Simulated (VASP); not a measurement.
# NiO2 (C2/m) in VASP: notebook, part 2 of 2

VASP 6.6.1.

### Step 3. Single point, r2SCAN

This run uses another cell than the first one, of 10.26 Å³/atom, 0.992 times its volume.

Contents of POSCAR:

```
NiO2
1.0
    2.4044293835     -1.3882821112     -0.0013114113
    2.4044293835      1.3882821112     -0.0013114113
   -1.5879950192      0.0000000000      4.6133732658
Ni O
1 2
Direct
    0.0000000000      0.0000000000      0.0000000000
    0.7339935522      0.7339935522      0.2035761302
    0.2660064478      0.2660064478      0.7964238698
```

Contents of INCAR.step1:

```
PREC = Accurate
ENCUT = 520
ISMEAR = 0
SIGMA = 0.02
LREAL = False
LASPH = True
NELM = 100
NBANDS = 18
GGA = PE
ALGO = Normal
EDIFF = 1E-4
LWAVE = True
LCHARG = False
```

Contents of INCAR.step2:

```
PREC = Accurate
ENCUT = 520
EDIFF = 1E-7
ISMEAR = 0
SIGMA = 0.02
LREAL = False
LASPH = True
NELM = 100
ALGO = Normal
ISIF = 2
LWAVE = False
LCHARG = False
METAGGA = R2SCAN
LMIXTAU = True
NBANDS = 18
ISTART = 1
```

Contents of KPOINTS:

```
Automatic mesh
0
Gamma
  12 12 6
```

Potentials or basis: VASP PAW PBE potentials, release 64 (Ni, O).

Run with:

```console
$ cat potpaw_PBE.64/Ni/POTCAR potpaw_PBE.64/O/POTCAR > POTCAR
$ cp INCAR.step1 INCAR
$ mpirun -np 1 vasp_std > vasp.out
$ cp INCAR.step2 INCAR
$ mpirun -np 1 vasp_std > vasp.out
```

OUTCAR:

```text
PREC = Accurate
   ENCUT = 520
   EDIFF = 1E-7
   ISMEAR = 0
   LREAL = False
   LASPH = True
   NELM = 100
   ISIF = 2
   METAGGA = R2SCAN
   ISTART = 1

 ion  position               nearest neighbor table
   1  0.000  0.000  0.000-   2 1.86   3 1.86   2 1.86   2 1.86   3 1.86   3 1.86
   2  0.734  0.734  0.204-   1 1.86   1 1.86   1 1.86
   3  0.266  0.266  0.796-   1 1.86   1 1.86   1 1.86

  LATTYP: Found a base centered monoclinic cell.
 ALAT       =     4.8088594823
 B/A-ratio  =     0.5773851851
 C/A-ratio  =     1.0145920814
 COS(beta)  =    -0.3259891289

  Lattice vectors:

 A1 = (   2.4044293835,  -1.3882821112,  -0.0013114113)
 A2 = (   2.4044293835,   1.3882821112,  -0.0013114113)
 A3 = (  -1.5879950192,   0.0000000000,   4.6133732658)

Analysis of symmetry for initial positions (statically):
=====================================================================
 Subroutine PRICEL returns:
 Original cell was already a primitive cell.

 Routine SETGRP: Setting up the symmetry group for a
 base centered monoclinic supercell.

 Subroutine GETGRP returns: Found  4 space group operations
 (whereof  4 operations were pure point group operations)
 out of a pool of  4 trial point group operations.

The static configuration has the point symmetry C_2h.

Analysis of symmetry for dynamics (positions and initial velocities):
=====================================================================
 Subroutine PRICEL returns:
 Original cell was already a primitive cell.

 Routine SETGRP: Setting up the symmetry group for a
 base centered monoclinic supercell.

 Subroutine GETGRP returns: Found  4 space group operations
 (whereof  4 operations were pure point group operations)
 out of a pool of  4 trial point group operations.

The dynamic configuration has the point symmetry C_2h.

 Subroutine INISYM returns: Found  4 space group operations
 (whereof  4 operations are pure point group operations),
 and found     1 'primitive' translations

----------------------------------------------------------------------------------------

                                     Primitive cell

  volume of cell :      30.7933

  direct lattice vectors                    reciprocal lattice vectors
     2.404429384 -1.388282111 -0.001311411     0.207988594 -0.360157346  0.071592918
     2.404429384  1.388282111 -0.001311411     0.207988594  0.360157346  0.071592918
    -1.587995019  0.000000000  4.613373266     0.000118247  0.000000000  0.216801832

  length of vectors
     2.776438294  2.776438294  4.879030751     0.422016723  0.422016723  0.216801864

  position of ions in fractional coordinates (direct lattice)
     0.000000000  0.000000000  0.000000000
     0.733993552  0.733993552  0.203576130
     0.266006448  0.266006448  0.796423870

  ion indices of the primitive-cell ions
   primitive index   ion index
                 1           1
                 2           2
                 3           3

----------------------------------------------------------------------------------------

 KPOINTS: Automatic mesh

Automatic generation of k-mesh.
 Grid dimensions read from file:
 generate k-points for:   12   12    6

 Generating k-lattice:

  Cartesian coordinates                     Fractional coordinates (reciprocal lattice)
     0.017332383 -0.030013112  0.005966076     0.083333333  0.000000000  0.000000000
     0.017332383  0.030013112  0.005966076     0.000000000  0.083333333  0.000000000
     0.000019708  0.000000000  0.036133639     0.000000000  0.000000000  0.166666667

  Length of vectors
     0.035168060  0.035168060  0.036133644

  Shift w.r.t. Gamma in fractional coordinates (k-lattice)
     0.000000000  0.000000000  0.000000000

 Subroutine IBZKPT returns following result:
 ===========================================

 Found    242 irreducible k-points:

 Following reciprocal coordinates:
            Coordinates               Weight
  0.000000  0.000000  0.000000      1.000000
  0.083333 -0.000000 -0.000000      4.000000
  0.166667 -0.000000  0.000000      4.000000
  0.250000 -0.000000  0.000000      4.000000
  0.333333  0.000000  0.000000      4.000000
  0.416667  0.000000 -0.000000      4.000000
[... 16 lines left out ...]
  0.500000  0.166667 -0.000000      4.000000
 -0.416667  0.166667  0.000000      4.000000
 [... further k-points ...]
   k-points           NKPTS =    242   k-points in BZ     NKDIM =    242   number of bands    NBANDS=     18
   number of dos      NEDOS =    301   number of ions     NIONS =      3
   total plane-waves  NPLWV =  20736
   dimension x,y,z NGX =    24 NGY =   24 NGZ =   36
   dimension x,y,z NGXF=    48 NGYF=   48 NGZF=   72
   ions per type =               1   2
   NGX,Y,Z   is equivalent  to a cutoff of  14.37, 14.37, 12.27 a.u.
   NGXF,Y,Z  is equivalent  to a cutoff of  28.74, 28.74, 24.53 a.u.
 SYSTEM =  unknown system
   PREC   = accura    normal or accurate (medium, high low for compatibility)
   ISTART =      1    job   : 0-new  1-cont  2-samecut
   ICHARG =      0    charge: 1-file 2-atom 10-const
   ISPIN  =      1    spin polarized calculation?
   LNONCOLLINEAR =      F non collinear calculations
   LSORBIT =      F    spin-orbit coupling
   LASPH  =      T    aspherical Exc in radial PAW
   ENCUT  =  520.0 eV  38.22 Ry    6.18 a.u.   5.16  5.16  9.07*2*pi/ulx,y,z
   NELM   =    100;   NELMIN=  2; NELMDL=  0     # of ELM steps
   EDIFF  = 0.1E-06   stopping-criterion for ELM
   LREAL  =      F    real-space projection
   EDIFFG = 0.1E-05   stopping-criterion for IOM
   NSW    =      0    number of steps for IOM
   IBRION =     -1    ionic relax: 0-MD 1-quasi-New 2-CG
   NFREE  =      0    steps in history (QN), initial steepest desc. (CG)
   ISIF   =      2    stress and relaxation
   ISYM   =      2    0-nonsym 1-usesym 2-fastsym
   POTIM  = 0.5000    time-step for ionic-motion
   TEBEG  =    0.0;   TEEND  =   0.0 temperature during run
   PSTRESS=    0.0 pullay stress
   NELECT =      22.0000    total number of electrons
   NUPDOWN=      -1.0000    fix difference up-down
   EMIN   =  10.00;   EMAX   =-10.00  energy-range for DOS
   EFERMI =   0.00;   METHOD = LEGACY
   ISMEAR =     0;   SIGMA  =   0.02  broadening in eV -4-tet -1-fermi 0-gaus
   EFERMI_NEDOS =   21; number of points for ismear=-14 and -15
   IALGO  =     38    algorithm
   IMIX   =      4    mixing-type and parameters
     AMIX     =   0.40;   BMIX     =  1.00
     AMIX_MAG =   1.60;   BMIX_MAG =  1.00
  volume/ion in A,a.u.               =      10.26        69.27
  Fermi-wavevector in a.u.,A,eV,Ry     =   1.463514  2.765640 29.141942  2.141872
  Thomas-Fermi vector in A             =   2.579600
   LORBIT       =      0    0 simple, 1 ext, 2 COOP (PROOUT), +10 PAW based schemes
   METAGGA = R2SCAN    functional components
   LHFCALC =     F    Hartree Fock is set to
   AEXX    =    0.0000 exact exchange contribution
   IVDW    =     0    specifies the selected vdW correction
   LEPSILON=     F    determine dielectric tensor
   LRPA    =     F    only Hartree local field effects (RPA)
 non-spin polarized calculation
 Gauss-broadening in eV      SIGMA  =   0.02
  energy-cutoff  :      520.00
  volume of cell :       30.79
 maximum number of plane-waves:       842
 NGX is ok and might be reduce to    24
   NGX = 11   NGY = 11   NGZ = 19

 number of electron      21.9999999 magnetization

 Free energy of the ion-electron system (eV)
  ---------------------------------------------------
  ext. energy  EPLUGINS =         0.00000000
  ---------------------------------------------------
  free energy    TOTEN  =       -26.46381645 eV

  energy without entropy =      -26.46381645  energy(sigma->0) =      -26.46381645

 E-fermi :   2.4546     XC(G=0): -11.6028

 val. band max:        2.2442440480   @ k =  -0.0833   0.0833   0.5000
 cond. band min:       3.6592712468   @ k =   0.2500   0.2500   0.5000
 fundamental gap:      1.4150271988
 Fermi energy:         2.4545827060

 k-point     1 :       0.0000    0.0000    0.0000
  band No.  band energies     occupation
      1     -18.2895      2.00000
      2     -15.7890      2.00000
      3      -3.6484      2.00000
      4      -3.2567      2.00000
      5      -3.2561      2.00000
      6      -0.1056      2.00000
[... 10 lines left out ...]
     17      23.4729      0.00000
     18      23.4783      0.00000
[... 463 lines left out ...]
 k-point    24 :      -0.4167    0.1667    0.0000
  band No.  band energies     occupation
      1     -16.2841      2.00000
      2     -16.2120      2.00000
      3      -3.9996      2.00000
      4      -3.1044      2.00000
      5      -1.8555      2.00000
      6      -1.4712      2.00000
[... 10 lines left out ...]
     17      19.8994      0.00000
     18      20.6253      0.00000

 [... further k-points ...]
[... 5 lines left out ...]
  --------------------------------------------------------------------------------------
  -------------------------------------------------------------------------------------
  Total        0.3530704      0.3513085      0.2021033      0.0000000      0.0000000     -0.0022578
  in kB       18.3702524     18.2785782     10.5154324      0.0000000      0.0000000     -0.1174728
  external PRESSURE =      15.7214210 kB  Pullay stress =       0.0000000 kB

 VOLUME and BASIS-vectors are now :
 -----------------------------------------------------------------------------
  energy-cutoff  :      520.00
  volume of cell :       30.79
      direct lattice vectors                 reciprocal lattice vectors
     2.404429384 -1.388282111 -0.001311411     0.207988594 -0.360157346  0.071592918
     2.404429384  1.388282111 -0.001311411     0.207988594  0.360157346  0.071592918
    -1.587995019  0.000000000  4.613373266     0.000118247  0.000000000  0.216801832

 POSITION                                       TOTAL-FORCE (eV/Angst)
 -----------------------------------------------------------------------------------
      0.00000      0.00000      0.00000        -0.000000      0.000000      0.000000
      3.20639      0.00000      0.93725         0.000698      0.000000      0.136221
      0.01447      0.00000      3.67350        -0.000698      0.000000     -0.136221
 -----------------------------------------------------------------------------------
    total drift:                                0.000000     -0.000000     -0.000000

  FREE ENERGIE OF THE ION-ELECTRON SYSTEM (eV)
  ---------------------------------------------------
  free  energy   TOTEN  =       -26.4638164464 eV

  energy  without entropy=      -26.4638164464  energy(sigma->0) =      -26.46381645
```

It took 8.4 min on 1 thread of Intel Xeon Platinum 8259CL at 2.50GHz (Skylake/Cascade Lake), shared host; peak memory 0.26 GiB.

What came out:

```yaml
Free_energy: -26.4638 eV
Pressure: 1.6 GPa
Largest_force: 0.136 eV/Å
Band_gap_on_the_k_mesh: 1.42 eV, indirect (least direct gap 1.61 eV)
```

Forces on the atoms (eV/Å):
```
Ni   0.000  0.000  0.000
O    0.001  0.000  0.136
O   -0.001  0.000 -0.136
```

Caveat: the PAW data sets were made with another functional, which shifts forces and pressure a little.
